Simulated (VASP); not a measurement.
# Ni (Fm-3m) in VASP: single point with LDA

Aim: the single point of Ni with LDA.

All numbers are computed with VASP 6.6.1; they aren't measurements. Logs are shortened: lines on timing, memory, paths and dates and some standing lists are left out, and cuts for length are marked.

### 1 The cell of the first run

The structure is cubic, space group Fm-3m (No. 225). Conventional cell: a = 3.524 Å, b = 3.524 Å, c = 3.524 Å, α = 90.00°, β = 90.00°, γ = 90.00°. Ni (site symmetry m-3m) has 12 Ni at 2.49 Å within 3.3 Å.

### 2 Single point, LDA, non-collinear spin, typed start

Input file INCAR:

```
SYSTEM = Ni
PREC = Accurate ; ENCUT = 520
EDIFF = 1E-6 ; ISMEAR = -1
SIGMA = 0.1 ; LREAL = .FALSE.
LASPH = .TRUE. ; NELM = 150
ALGO = Normal ; ISIF = 2
LWAVE = .FALSE. ; LCHARG = .FALSE.
LNONCOLLINEAR = .TRUE. ; MAGMOM = 0 0 0.6 0 0 0.6 0 0 0.6 0 0 0.6
LORBIT = 11 ; LMAXMIX = 4
GGA = CA ; NBANDS = 54
```

Input file KPOINTS:

```
Automatic mesh
0
G
  9 9 9
  0 0 0
```

Input file POSCAR:

```
Ni
1.0
    3.5238700000      0.0000000000      0.0000000000
    0.0000000000      3.5238700000      0.0000000000
    0.0000000000      0.0000000000      3.5238700000
Ni
4
Direct
    0.0000000000      0.0000000000      0.0000000000
    0.5000000000      0.5000000000      0.0000000000
    0.5000000000      0.0000000000      0.5000000000
    0.0000000000      0.5000000000      0.5000000000
```

Potentials or basis: VASP PAW LDA potentials, release 64 (Ni).

Started as:

```
$ cat potpaw_LDA.64/Ni/POTCAR > POTCAR
$ mpirun -np 1 vasp_ncl > vasp.out
```

OUTCAR:

```text
SYSTEM = Ni
   PREC = Accurate
   ENCUT = 520
   EDIFF = 1E-6
   ISMEAR = -1
   LREAL = .FALSE.
   LASPH = .TRUE.
   NELM = 150
   ISIF = 2
   LNONCOLLINEAR = .TRUE.
   LORBIT = 11
   GGA = CA

 ion  position               nearest neighbor table
   1  0.000  0.000  0.000-   2 2.49   3 2.49   4 2.49   3 2.49   4 2.49   2 2.49   4 2.49   4 2.49
                             2 2.49   3 2.49   3 2.49   2 2.49
   2  0.500  0.500  0.000-   1 2.49   3 2.49   4 2.49   3 2.49   4 2.49   1 2.49   3 2.49   3 2.49
                             1 2.49   4 2.49   4 2.49   1 2.49
   3  0.500  0.000  0.500-   1 2.49   2 2.49   4 2.49   1 2.49   2 2.49   2 2.49   4 2.49   2 2.49
                             1 2.49   4 2.49   1 2.49   4 2.49
   4  0.000  0.500  0.500-   1 2.49   2 2.49   3 2.49   1 2.49   2 2.49   1 2.49   3 2.49   1 2.49
                             2 2.49   3 2.49   2 2.49   3 2.49

  LATTYP: Found a simple cubic cell.
 ALAT       =     3.5238700000

  Lattice vectors:

 A1 = (   3.5238700000,   0.0000000000,   0.0000000000)
 A2 = (   0.0000000000,   3.5238700000,   0.0000000000)
 A3 = (   0.0000000000,   0.0000000000,   3.5238700000)

Analysis of symmetry for initial positions (statically):
=====================================================================
 Subroutine PRICEL returns following result:

  LATTYP: Found a face centered cubic cell.
 ALAT       =     3.5238700000

  Lattice vectors:

 A1 = (   1.7619350000,  -1.7619350000,   0.0000000000)
 A2 = (   1.7619350000,   0.0000000000,   1.7619350000)
 A3 = (   0.0000000000,  -1.7619350000,   1.7619350000)

   4 primitive cells build up your supercell.

 Routine SETGRP: Setting up the symmetry group for a
 simple cubic supercell.

 Subroutine GETGRP returns: Found 48 space group operations
 (whereof 48 operations were pure point group operations)
 out of a pool of 48 trial point group operations.

The static configuration has the point symmetry O_h .

Analysis of symmetry for dynamics (positions and initial velocities):
=====================================================================
 Subroutine PRICEL returns following result:

  LATTYP: Found a face centered cubic cell.
 ALAT       =     3.5238700000

  Lattice vectors:

 A1 = (   1.7619350000,  -1.7619350000,   0.0000000000)
 A2 = (   1.7619350000,   0.0000000000,   1.7619350000)
 A3 = (   0.0000000000,  -1.7619350000,   1.7619350000)

   4 primitive cells build up your supercell.

 Routine SETGRP: Setting up the symmetry group for a
 simple cubic supercell.

 Subroutine GETGRP returns: Found 48 space group operations
 (whereof 48 operations were pure point group operations)
 out of a pool of 48 trial point group operations.

The dynamic configuration has the point symmetry O_h .

Analysis of structural, dynamic, and magnetic symmetry:
=====================================================================
 Subroutine PRICEL returns following result:

  LATTYP: Found a face centered cubic cell.
 ALAT       =     3.5238700000

  Lattice vectors:

 A1 = (   1.7619350000,  -1.7619350000,   0.0000000000)
 A2 = (   1.7619350000,   0.0000000000,   1.7619350000)
 A3 = (   0.0000000000,  -1.7619350000,   1.7619350000)

   4 primitive cells build up your supercell.

 Routine SETGRP: Setting up the symmetry group for a
 simple cubic supercell.

 Subroutine GETGRP returns: Found  8 space group operations
 (whereof  8 operations were pure point group operations)
 out of a pool of 48 trial point group operations.

The overall configuration has the point symmetry C_4h.

 Subroutine INISYM returns: Found  8 space group operations
 (whereof  8 operations are pure point group operations),
 and found     4 'primitive' translations

----------------------------------------------------------------------------------------

                                     Primitive cell

  volume of cell :      10.9396

  direct lattice vectors                    reciprocal lattice vectors
     1.761935000 -1.761935000  0.000000000     0.283778914 -0.283778914 -0.283778914
     1.761935000  0.000000000  1.761935000     0.283778914  0.283778914  0.283778914
     0.000000000 -1.761935000  1.761935000    -0.283778914 -0.283778914  0.283778914

  length of vectors
     2.491752373  2.491752373  2.491752373     0.491519496  0.491519496  0.491519496

  position of ions in fractional coordinates (direct lattice)
     0.000000000  0.000000000  0.000000000

  ion indices of the primitive-cell ions
   primitive index   ion index
                 1           1

----------------------------------------------------------------------------------------

 KPOINTS: Automatic mesh

Automatic generation of k-mesh.
 Grid dimensions read from file:
 generate k-points for:    9    9    9

 Generating k-lattice:

  Cartesian coordinates                     Fractional coordinates (reciprocal lattice)
     0.031530990  0.000000000  0.000000000     0.111111111  0.000000000  0.000000000
     0.000000000  0.031530990  0.000000000     0.000000000  0.111111111  0.000000000
     0.000000000  0.000000000  0.031530990     0.000000000  0.000000000  0.111111111

  Length of vectors
     0.031530990  0.031530990  0.031530990

  Shift w.r.t. Gamma in fractional coordinates (k-lattice)
     0.000000000  0.000000000  0.000000000

 Subroutine IBZKPT returns following result:
 ===========================================

 Found    105 irreducible k-points:

 Following reciprocal coordinates:
            Coordinates               Weight
  0.000000  0.000000  0.000000      1.000000
  0.111111  0.000000  0.000000      4.000000
  0.000000  0.000000  0.111111      2.000000
  0.222222  0.000000  0.000000      4.000000
  0.000000  0.000000  0.222222      2.000000
  0.333333  0.000000  0.000000      4.000000
[... 16 lines left out ...]
  0.444444 -0.111111  0.000000      4.000000
  0.222222  0.222222  0.000000      4.000000
 [... further k-points ...]
   k-points           NKPTS =    105   k-points in BZ     NKDIM =    105   number of bands    NBANDS=     54
   number of dos      NEDOS =    301   number of ions     NIONS =      4
   total plane-waves  NPLWV =  21952
   dimension x,y,z NGX =    28 NGY =   28 NGZ =   28
   dimension x,y,z NGXF=    56 NGYF=   56 NGZF=   56
   ions per type =               4
   NGX,Y,Z   is equivalent  to a cutoff of  13.21, 13.21, 13.21 a.u.
   NGXF,Y,Z  is equivalent  to a cutoff of  26.42, 26.42, 26.42 a.u.
 SYSTEM =  Ni
   PREC   = accura    normal or accurate (medium, high low for compatibility)
   ISTART =      0    job   : 0-new  1-cont  2-samecut
   ICHARG =      2    charge: 1-file 2-atom 10-const
   ISPIN  =      1    spin polarized calculation?
   LNONCOLLINEAR =      T non collinear calculations
   LSORBIT =      F    spin-orbit coupling
   LASPH  =      T    aspherical Exc in radial PAW
   ENCUT  =  520.0 eV  38.22 Ry    6.18 a.u.   6.55  6.55  6.55*2*pi/ulx,y,z
   NELM   =    150;   NELMIN=  2; NELMDL= -5     # of ELM steps
   EDIFF  = 0.1E-05   stopping-criterion for ELM
   LREAL  =      F    real-space projection
   EDIFFG = 0.1E-04   stopping-criterion for IOM
   NSW    =      0    number of steps for IOM
   IBRION =     -1    ionic relax: 0-MD 1-quasi-New 2-CG
   NFREE  =      0    steps in history (QN), initial steepest desc. (CG)
   ISIF   =      2    stress and relaxation
   ISYM   =      2    0-nonsym 1-usesym 2-fastsym
   POTIM  = 0.5000    time-step for ionic-motion
   TEBEG  =    0.0;   TEEND  =   0.0 temperature during run
   PSTRESS=    0.0 pullay stress
   NELECT =      40.0000    total number of electrons
   NUPDOWN=      -1.0000    fix difference up-down
   EMIN   =  10.00;   EMAX   =-10.00  energy-range for DOS
   EFERMI =   0.00;   METHOD = LEGACY
   ISMEAR =    -1;   SIGMA  =   0.10  broadening in eV -4-tet -1-fermi 0-gaus
   EFERMI_NEDOS =   21; number of points for ismear=-14 and -15
   IALGO  =     38    algorithm
   IMIX   =      4    mixing-type and parameters
     AMIX     =   0.40;   BMIX     =  1.00
     AMIX_MAG =   1.60;   BMIX_MAG =  1.00
  volume/ion in A,a.u.               =      10.94        73.82
  Fermi-wavevector in a.u.,A,eV,Ry     =   1.588821  3.002436 34.345893  2.524352
  Thomas-Fermi vector in A             =   2.687765
   LORBIT       =     11    0 simple, 1 ext, 2 COOP (PROOUT), +10 PAW based schemes
   GGA     = CA    functional components
   LHFCALC =     F    Hartree Fock is set to
   AEXX    =    0.0000 exact exchange contribution
   IVDW    =     0    specifies the selected vdW correction
   LEPSILON=     F    determine dielectric tensor
   LRPA    =     F    only Hartree local field effects (RPA)
  energy-cutoff  :      520.00
  volume of cell :       43.76
 maximum number of plane-waves:      2394
 NGX is ok and might be reduce to    28

 number of electron      40.0000000 magnetization       0.0000000      0.0000000      2.4000000

 number of electron      39.9999973 magnetization      -0.0000000     -0.0000000      2.0653467

 number of electron      39.9999974 magnetization       0.0000000     -0.0000000      2.3126354

 Free energy of the ion-electron system (eV)
  ---------------------------------------------------
  ext. energy  EPLUGINS =         0.00000000
  ---------------------------------------------------
  free energy    TOTEN  =       -26.21927339 eV

  energy without entropy =      -25.99125408  energy(sigma->0) =      -26.10526373

 E-fermi :   8.9328     XC(G=0): -13.5796

 val. band max:        8.9249474460   @ k =   0.0000   0.3333   0.3333
 cond. band min:       8.9364546578   @ k =   0.4444   0.3333   0.3333
 fundamental gap:      0.0115072118
 Fermi energy:         8.9328259656

 k-point     1 :       0.0000    0.0000    0.0000
  band No.  band energies     occupation
      1       0.0034      1.00000
      2       0.0423      1.00000
      3       4.3798      1.00000
      4       4.3798      1.00000
      5       4.3798      1.00000
      6       4.7286      1.00000
[... 44 lines left out ...]
     51      18.1801      0.00000
     52      18.4432      0.00000

 k-point     2 :       0.1111    0.0000    0.0000
  band No.  band energies     occupation
      1       0.1638      1.00000
      2       0.2029      1.00000
      3       4.3888      1.00000
      4       4.4628      1.00000
      5       4.4628      1.00000
      6       4.7261      1.00000
[... 44 lines left out ...]
     51      18.4798      0.00000
     52      18.4798      0.00000
[... 1153 lines left out ...]
     51      17.7442      0.00000
     52      17.9390      0.00000

 k-point    24 :       0.2222    0.2222    0.0000
  band No.  band energies     occupation
      1       1.2441      1.00000
      2       1.2870      1.00000
      3       4.7182      1.00000
      4       4.7182      1.00000
      5       4.9490      1.00000
      6       5.0264      1.00000
[... 44 lines left out ...]
     51      18.7698      0.00000
     52      18.9854      0.00000

 [... further k-points ...]

 [bands above 52 left out]

------------------------ aborting loop because EDIFF is reached ----------------------------------------

  FORCE on cell =-STRESS in cart. coord.  units (eV):
  Direction    XX          YY          ZZ          XY          YZ          ZX
  --------------------------------------------------------------------------------------
  -------------------------------------------------------------------------------------
  Total       -4.7597060     -4.7597060     -4.7596919      0.0000004      0.0000000      0.0000000
  in kB     -174.2733867   -174.2733867   -174.2728734      0.0000153      0.0000000      0.0000000
  external PRESSURE =    -174.2732156 kB  Pullay stress =       0.0000000 kB

 VOLUME and BASIS-vectors are now :
 -----------------------------------------------------------------------------
  energy-cutoff  :      520.00
  volume of cell :       43.76
      direct lattice vectors                 reciprocal lattice vectors
     3.523870000  0.000000000  0.000000000     0.283778914  0.000000000  0.000000000
     0.000000000  3.523870000  0.000000000     0.000000000  0.283778914  0.000000000
     0.000000000  0.000000000  3.523870000     0.000000000  0.000000000  0.283778914

 POSITION                                       TOTAL-FORCE (eV/Angst)
 -----------------------------------------------------------------------------------
      0.00000      0.00000      0.00000         0.000000      0.000000     -0.000000
      1.76194      1.76194      0.00000        -0.000000      0.000000     -0.000000
      1.76194      0.00000      1.76194         0.000000     -0.000000      0.000000
      0.00000      1.76194      1.76194        -0.000000      0.000000      0.000000
 -----------------------------------------------------------------------------------
    total drift:                                0.000000      0.000000      0.000000

  FREE ENERGIE OF THE ION-ELECTRON SYSTEM (eV)
  ---------------------------------------------------
  free  energy   TOTEN  =       -26.2192733913 eV

  energy  without entropy=      -25.9912540753  energy(sigma->0) =      -26.10526373

 total charge

# of ion       s       p       d       tot
------------------------------------------
    1        0.497   0.490   8.324   9.311
    2        0.497   0.490   8.324   9.311
    3        0.497   0.490   8.324   9.311
    4        0.497   0.490   8.324   9.311
--------------------------------------------------
tot          1.987   1.961  33.296  37.244

 magnetization (x)

# of ion       s       p       d       tot
------------------------------------------
    1       -0.000   0.000   0.000   0.000
    2       -0.000  -0.000   0.000   0.000
    3        0.000   0.000  -0.000  -0.000
    4        0.000  -0.000   0.000   0.000
--------------------------------------------------
tot         -0.000  -0.000   0.000   0.000

 magnetization (y)

# of ion       s       p       d       tot
------------------------------------------
    1        0.000  -0.000  -0.000  -0.000
    2        0.000   0.000  -0.000  -0.000
    3        0.000   0.000  -0.000  -0.000
    4        0.000  -0.000  -0.000  -0.000
--------------------------------------------------
tot          0.000  -0.000  -0.000  -0.000

 magnetization (z)

# of ion       s       p       d       tot
------------------------------------------
    1       -0.005  -0.018   0.606   0.583
    2       -0.005  -0.018   0.606   0.583
    3       -0.005  -0.018   0.606   0.583
    4       -0.005  -0.018   0.606   0.583
--------------------------------------------------
tot         -0.019  -0.070   2.423   2.334
```

It took 13 min on 1 thread of AMD EPYC 7R13, shared host; peak memory 0.42 GiB.

What came out:

```
Free energy                                           : -26.2193 eV
Pressure                                              : -17.4 GPa
Band gap on the k mesh                                : zero (bands 40 and 41 overlap by 0.66 eV)
Net moment                                            : 2.31 μB per cell
Valence electrons inside the program's atomic spheres : Ni 9.31
```

Moments on the atoms (μB; x, y, z):
```
Ni  0.00 0.00 0.58
Ni  0.00 0.00 0.58
Ni  0.00 0.00 0.58
Ni  0.00 0.00 0.58
```

Caveat: the cell stands under tension.
